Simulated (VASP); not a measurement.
# Al in VASP: single point with PBE

Aim: the single point of Al with PBE.

All numbers are computed with VASP 6.6.1; they aren't measurements. Logs are shortened: lines on timing, memory, paths and dates and some standing lists are left out, and cuts for length are marked.

## 1. The cell of the first run

The cell holds a sublattice, 1 atom: a = 5.235 Å, b = 5.235 Å, c = 3.927 Å, α = 90.00°, β = 90.00°, γ = 120.00°.

## 2. Single point, PBE

File INCAR:

```
ALGO = Normal ; EDIFF = 1E-6
ENCUT = 400 ; GGA = PE
GGA_COMPAT = False ; ISIF = 2
ISMEAR = 0 ; LASPH = True
LCHARG = False ; LREAL = False
LWAVE = False ; NBANDS = 8
NELM = 120 ; PREC = Accurate
SIGMA = 0.1
```

File KPOINTS:

```
k-points
0
Gamma
  9 9 8
```

File POSCAR:

```
Al
1.0
    5.2354327692      0.0000000000      0.0000000000
   -2.6177163846      4.5340177779      0.0000000000
    0.0000000000      0.0000000000      3.9271520000
Al
1
Direct
    0.3333333300      0.6666666700      0.0000000000
```

Potentials or basis: VASP PAW PBE potentials, release 64 (Al).

Run with:

```bash
cat potpaw_PBE.64/Al/POTCAR > POTCAR
mpirun -np 1 vasp_std > vasp.out
```

OUTCAR:

```text
EDIFF = 1E-6
   ENCUT = 400
   GGA = PE
   ISIF = 2
   ISMEAR = 0
   LASPH = True
   LREAL = False
   NELM = 120
   PREC = Accurate

 ion  position               nearest neighbor table
   1  0.333  0.667  0.000-

  LATTYP: Found a hexagonal cell.
 ALAT       =     5.2354327692
 C/A-ratio  =     0.7501102914

  Lattice vectors:

 A1 = (   5.2354327692,   0.0000000000,   0.0000000000)
 A2 = (  -2.6177163846,   4.5340177779,   0.0000000000)
 A3 = (   0.0000000000,   0.0000000000,   3.9271520000)

Analysis of symmetry for initial positions (statically):
=====================================================================
 Subroutine PRICEL returns:
 Original cell was already a primitive cell.

 Routine SETGRP: Setting up the symmetry group for a
 hexagonal supercell.

 Subroutine GETGRP returns: Found 24 space group operations
 (whereof 12 operations were pure point group operations)
 out of a pool of 24 trial point group operations.

The static configuration has the point symmetry D_3h.
 The point group associated with its full space group is D_6h.

Analysis of symmetry for dynamics (positions and initial velocities):
=====================================================================
 Subroutine PRICEL returns:
 Original cell was already a primitive cell.

 Routine SETGRP: Setting up the symmetry group for a
 hexagonal supercell.

 Subroutine GETGRP returns: Found 24 space group operations
 (whereof 12 operations were pure point group operations)
 out of a pool of 24 trial point group operations.

The dynamic configuration has the point symmetry D_3h.
 The point group associated with its full space group is D_6h.

 Subroutine INISYM returns: Found 24 space group operations
 (whereof 12 operations are pure point group operations),
 and found     1 'primitive' translations

----------------------------------------------------------------------------------------

                                     Primitive cell

  volume of cell :      93.2209

  direct lattice vectors                    reciprocal lattice vectors
     5.235432769  0.000000000  0.000000000     0.191006177  0.110277468  0.000000000
    -2.617716385  4.534017778  0.000000000     0.000000000  0.220554936  0.000000000
     0.000000000  0.000000000  3.927152000     0.000000000  0.000000000  0.254637457

  length of vectors
     5.235432769  5.235432769  3.927152000     0.220554936  0.220554936  0.254637457

  position of ions in fractional coordinates (direct lattice)
     0.333333330  0.666666670  0.000000000

  ion indices of the primitive-cell ions
   primitive index   ion index
                 1           1

----------------------------------------------------------------------------------------

 KPOINTS: k-points

Automatic generation of k-mesh.
 Grid dimensions read from file:
 generate k-points for:    9    9    8

 Generating k-lattice:

  Cartesian coordinates                     Fractional coordinates (reciprocal lattice)
     0.021222909  0.012253052  0.000000000     0.111111111  0.000000000  0.000000000
     0.000000000  0.024506104  0.000000000     0.000000000  0.111111111  0.000000000
     0.000000000  0.000000000  0.031829682     0.000000000  0.000000000  0.125000000

  Length of vectors
     0.024506104  0.024506104  0.031829682

  Shift w.r.t. Gamma in fractional coordinates (k-lattice)
     0.000000000  0.000000000  0.000000000

 Subroutine IBZKPT returns following result:
 ===========================================

 Found     60 irreducible k-points:

 Following reciprocal coordinates:
            Coordinates               Weight
  0.000000  0.000000  0.000000      1.000000
  0.111111  0.000000  0.000000      6.000000
  0.222222  0.000000  0.000000      6.000000
  0.333333  0.000000  0.000000      6.000000
  0.444444  0.000000  0.000000      6.000000
  0.111111  0.111111  0.000000      6.000000
[... 16 lines left out ...]
  0.333333  0.222222  0.125000     24.000000
  0.333333  0.333333  0.125000      4.000000
 [... further k-points ...]
   k-points           NKPTS =     60   k-points in BZ     NKDIM =     60   number of bands    NBANDS=      8
   number of dos      NEDOS =    301   number of ions     NIONS =      1
   total plane-waves  NPLWV =  36288
   dimension x,y,z NGX =    36 NGY =   36 NGZ =   28
   dimension x,y,z NGXF=    72 NGYF=   72 NGZF=   56
   ions per type =               1
   NGX,Y,Z   is equivalent  to a cutoff of  11.43, 11.43, 11.85 a.u.
   NGXF,Y,Z  is equivalent  to a cutoff of  22.86, 22.86, 23.71 a.u.
 SYSTEM =  unknown system
   PREC   = accura    normal or accurate (medium, high low for compatibility)
   ISTART =      0    job   : 0-new  1-cont  2-samecut
   ICHARG =      2    charge: 1-file 2-atom 10-const
   ISPIN  =      1    spin polarized calculation?
   LNONCOLLINEAR =      F non collinear calculations
   LSORBIT =      F    spin-orbit coupling
   LASPH  =      T    aspherical Exc in radial PAW
   ENCUT  =  400.0 eV  29.40 Ry    5.42 a.u.   8.54  8.54  6.40*2*pi/ulx,y,z
   NELM   =    120;   NELMIN=  2; NELMDL= -5     # of ELM steps
   EDIFF  = 0.1E-05   stopping-criterion for ELM
   LREAL  =      F    real-space projection
   EDIFFG = 0.1E-04   stopping-criterion for IOM
   NSW    =      0    number of steps for IOM
   IBRION =     -1    ionic relax: 0-MD 1-quasi-New 2-CG
   NFREE  =      0    steps in history (QN), initial steepest desc. (CG)
   ISIF   =      2    stress and relaxation
   ISYM   =      2    0-nonsym 1-usesym 2-fastsym
   POTIM  = 0.5000    time-step for ionic-motion
   TEBEG  =    0.0;   TEEND  =   0.0 temperature during run
   PSTRESS=    0.0 pullay stress
   NELECT =       3.0000    total number of electrons
   NUPDOWN=      -1.0000    fix difference up-down
   EMIN   =  10.00;   EMAX   =-10.00  energy-range for DOS
   EFERMI =   0.00;   METHOD = LEGACY
   ISMEAR =     0;   SIGMA  =   0.10  broadening in eV -4-tet -1-fermi 0-gaus
   EFERMI_NEDOS =   21; number of points for ismear=-14 and -15
   IALGO  =     38    algorithm
   IMIX   =      4    mixing-type and parameters
     AMIX     =   0.40;   BMIX     =  1.00
     AMIX_MAG =   1.60;   BMIX_MAG =  1.00
  volume/ion in A,a.u.               =      93.22       629.09
  Fermi-wavevector in a.u.,A,eV,Ry     =   0.520728  0.984033  3.689321  0.271157
  Thomas-Fermi vector in A             =   1.538719
   LORBIT       =      0    0 simple, 1 ext, 2 COOP (PROOUT), +10 PAW based schemes
   GGA     = PE    functional components
   LHFCALC =     F    Hartree Fock is set to
   AEXX    =    0.0000 exact exchange contribution
   IVDW    =     0    specifies the selected vdW correction
   LEPSILON=     F    determine dielectric tensor
   LRPA    =     F    only Hartree local field effects (RPA)
 non-spin polarized calculation
 Gauss-broadening in eV      SIGMA  =   0.10
  energy-cutoff  :      400.00
  volume of cell :       93.22
 maximum number of plane-waves:      1723
 NGX is ok and might be reduce to    36
   NGX = 17   NGY = 17   NGZ = 13

 number of electron       3.0000000 magnetization

 Free energy of the ion-electron system (eV)
  ---------------------------------------------------
  ext. energy  EPLUGINS =         0.00000000
  ---------------------------------------------------
  free energy    TOTEN  =        -1.18669447 eV

  energy without entropy =       -1.17585455  energy(sigma->0) =       -1.18127451

 E-fermi :  -1.0914     XC(G=0):  -4.8230

 val. band max:       -1.1008032939   @ k =   0.3333   0.0000   0.3750
 cond. band min:      -1.0877294239   @ k =   0.3333   0.3333   0.1250
 fundamental gap:      0.0130738700
 Fermi energy:        -1.0914270932

 k-point     1 :       0.0000    0.0000    0.0000
  band No.  band energies     occupation
      1      -6.1375      2.00000
      2       0.3496      0.00000
      3       0.3496      0.00000
      4       2.3394      0.00000
      5       2.4983      0.00000
      6       4.5623      0.00000
      7       4.5623      0.00000
      8       5.0949      0.00000

 k-point     2 :       0.1111    0.0000    0.0000
  band No.  band energies     occupation
      1      -6.0982      2.00000
      2      -0.0333      0.00000
      3       0.2842      0.00000
      4       2.5224      0.00000
      5       2.7403      0.00000
      6       4.2121      0.00000
      7       4.7859      0.00000
      8       5.1498      0.00000

 k-point     3 :       0.2222    0.0000    0.0000
  band No.  band energies     occupation
      1      -5.9924      2.00000
      2      -0.7049      0.00000
      3       0.1347      0.00000
      4       2.5854      0.00000
      5       3.0574      0.00000
      6       4.2636      0.00000
      7       5.3023      0.00000
      8       5.4062      0.00000

 k-point     4 :       0.3333    0.0000    0.0000
  band No.  band energies     occupation
      1      -5.8585      2.00000
      2      -1.2843      1.99361
      3      -0.0139      0.00000
      4       2.6613      0.00000
      5       2.7972      0.00000
      6       5.1694      0.00000
      7       5.5109      0.00000
      8       6.3223      0.00000

 k-point     5 :       0.4444    0.0000    0.0000
  band No.  band energies     occupation
      1      -5.7612      2.00000
      2      -1.6176      2.00000
      3      -0.1015      0.00000
      4       2.6080      0.00000
      5       2.7135      0.00000
      6       5.6593      0.00000
      7       6.0365      0.00000
      8       7.4055      0.00000
[... 177 lines left out ...]
 k-point    22 :       0.2222    0.2222    0.1250
  band No.  band energies     occupation
      1      -5.6790      2.00000
      2      -1.1802      1.79056
      3      -0.4054      0.00000
      4       1.6916      0.00000
      5       3.9728      0.00000
      6       4.4034      0.00000
      7       6.2969      0.00000
      8       6.9523      0.00000

 k-point    23 :       0.3333    0.2222    0.1250
  band No.  band energies     occupation
      1      -5.6031      2.00000
      2      -1.3160      1.99850
      3      -0.6735      0.00000
      4       1.7535      0.00000
      5       3.9694      0.00000
      6       5.0596      0.00000
      7       6.4910      0.00000
      8       6.9503      0.00000

 k-point    24 :       0.3333    0.3333    0.1250
  band No.  band energies     occupation
      1      -5.5764      2.00000
      2      -1.0877      0.95830
      3      -1.0877      0.95829
      4       1.7752      0.00000
      5       4.7315      0.00000
      6       4.7315      0.00000
      7       6.6430      0.00000
      8       6.8254      0.00000

 [... further k-points ...]

------------------------ aborting loop because EDIFF is reached ----------------------------------------

  FORCE on cell =-STRESS in cart. coord.  units (eV):
  Direction    XX          YY          ZZ          XY          YZ          ZX
  --------------------------------------------------------------------------------------
  -------------------------------------------------------------------------------------
  Total       -0.7312090     -0.7312090     -2.0730113      0.0000000     -0.0000000     -0.0000000
  in kB      -12.5672017    -12.5672017    -35.6285987      0.0000000     -0.0000000     -0.0000000
  external PRESSURE =     -20.2543340 kB  Pullay stress =       0.0000000 kB

 VOLUME and BASIS-vectors are now :
 -----------------------------------------------------------------------------
  energy-cutoff  :      400.00
  volume of cell :       93.22
      direct lattice vectors                 reciprocal lattice vectors
     5.235432769  0.000000000  0.000000000     0.191006177  0.110277468  0.000000000
    -2.617716385  4.534017778  0.000000000     0.000000000  0.220554936  0.000000000
     0.000000000  0.000000000  3.927152000     0.000000000  0.000000000  0.254637457

 POSITION                                       TOTAL-FORCE (eV/Angst)
 -----------------------------------------------------------------------------------
     -0.00000      3.02268      0.00000        -0.000000      0.000000      0.000000
 -----------------------------------------------------------------------------------
    total drift:                                0.000000     -0.000000      0.000000

  FREE ENERGIE OF THE ION-ELECTRON SYSTEM (eV)
  ---------------------------------------------------
  free  energy   TOTEN  =        -1.1866944677 eV

  energy  without entropy=       -1.1758545526  energy(sigma->0) =       -1.18127451
```

Run time: 16 s. Hardware: 1 thread of Intel Xeon Platinum 8259CL at 2.50GHz (Skylake/Cascade Lake), shared host; peak memory 0.18 GiB.

Results:

```yaml
Free_energy: -1.1867 eV
Pressure: -2.0 GPa
Band_gap_on_the_k_mesh: zero (an odd number of electrons rules out a gap without spin polarisation)
```

Stress tensor (GPa, compression positive):
```
-1.26  0.00  0.00
 0.00 -1.26  0.00
 0.00  0.00 -3.56
```
